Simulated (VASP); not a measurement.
NaBe2Se2:

```
Na Be Se
1.0
     3.67228    0.00000    0.00000
    -1.83614    3.18028    0.00000
     0.00000    0.00000    8.01116
Na Be Se
1 2 2
Direct
  0.00000 0.00000 0.50000
  0.33333 0.66667 0.14639
  0.33333 0.66667 0.85361
  0.66667 0.33333 0.22852
  0.66667 0.33333 0.77148
```

- Program: VASP 6.6.1
- Task: relaxation of cell and atoms
- Functional: BLYP
- Potentials or basis: VASP PAW PBE potentials, release 64 (Na_pv, Be, Se)
- Cutoff: 600 eV
- k mesh: 6 × 6 × 3
- Occupations: fermi-dirac, width 0.05 eV
- Spin: no spin polarisation

At the start: pressure 2.2 GPa; volume 18.71 Å³/atom.

**Question.** Where does the relaxation end?

**Answer.** Over 6 steps the energy falls by 5.4 meV/atom and the volume is 19.51 Å³/atom (+4.3 %); space group P-6m2 (No. 187, to 0.1 Å) before and after.

The path:
```tsv
step	energy change (eV)	largest force (eV/Å)	pressure (GPa)	volume (Å³)
1	0.0000	0.1016	2.21	93.56
2	-0.0258	0.0292	0.17	97.10
3	-0.0259	0.0242	-0.01	97.38
4	-0.0259	0.0257	0.03	97.30
5	-0.0270	0.0094	0.01	97.47
6	-0.0272	0.0057	0.00	97.57
```

Final structure:
```
CELL_PARAMETERS angstrom
3.71829 0.00000 0.00000
-1.85915 3.22013 0.00000
0.00000 0.00000 8.14926
ATOMIC_POSITIONS crystal
Na 0.00000 0.00000 0.50000
Be 0.33333 0.66667 0.14623
Be 0.33333 0.66667 0.85377
Se 0.66667 0.33333 0.22945
Se 0.66667 0.33333 0.77055
```

Caveat: the PAW data sets were made with another functional, which shifts forces and pressure a little.

Time and hardware: the BLYP cell relaxation behind this (5 atoms in its input) took 2.7 min (wall time) on one MPI rank of Intel Xeon Platinum 8488C (Sapphire Rapids). The command was `mpirun -np 1 vasp_std > vasp.out`. The host was shared with other jobs.
